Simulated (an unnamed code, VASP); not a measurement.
Ga2SbP: VASP beside the unnamed code

```xyz
4
Lattice="4.0926 0.0000 0.0000 0.0000 4.0926 0.0000 0.0000 0.0000 5.8035" Properties=species:S:1:pos:R:3 pbc="T T T"
P     0.0000    0.0000    0.0000
Ga    0.0000    2.0463    4.5033
Ga    2.0463    0.0000    1.3002
Sb    2.0463    2.0463    2.9017
```

Alike in both runs: task single point; functional r2SCAN; k mesh 6 × 6 × 4; occupations fermi-dirac, width 0.02 eV; no spin polarisation.

```csv
,VASP,unnamed code
version,VASP 6.6.1,unnamed code
potentials or method,"VASP PAW PBE potentials, release 64 (P, Ga_d, Sb)","plane waves, PAW"
plane-wave cutoff (eV),520,500
valence electrons in the cell,36,46
```

The unnamed code gave:

- pressure (GPa): 0.0
- rms of the force components (eV/Å): 0.000

Q: Which values does VASP return?

A: Pressure (GPa): 0.1; rms of the force components (eV/Å): 0.006.

VASP's potentials were made for PBE, not for r2SCAN. VASP's potentials hold 36 valence electrons a cell and the unnamed code's 46, so a difference there can come from the potentials and not from the codes.

Spin-orbit coupling is off throughout.

Cost of the runs:

|  | VASP | unnamed code |
| --- | --- | --- |
| wall time | not given | 8.4 s |
| run on | 1 core | 2 threads |
| processor | Intel Xeon 6975P-C (Granite Rapids) | Arm Neoverse V2 |
| launch command | `mpirun -np 1 vasp_std > vasp.out` | `dft run input.yaml --threads 2 --pin off --max-ram 2764MiB --backend cpu --events-out ev --progress --plain --runs-dir out` |

Each time is that of a single run on a host shared with other jobs, which can slow it. A run may also have computed things that aren't shown. The unnamed code was a development build.
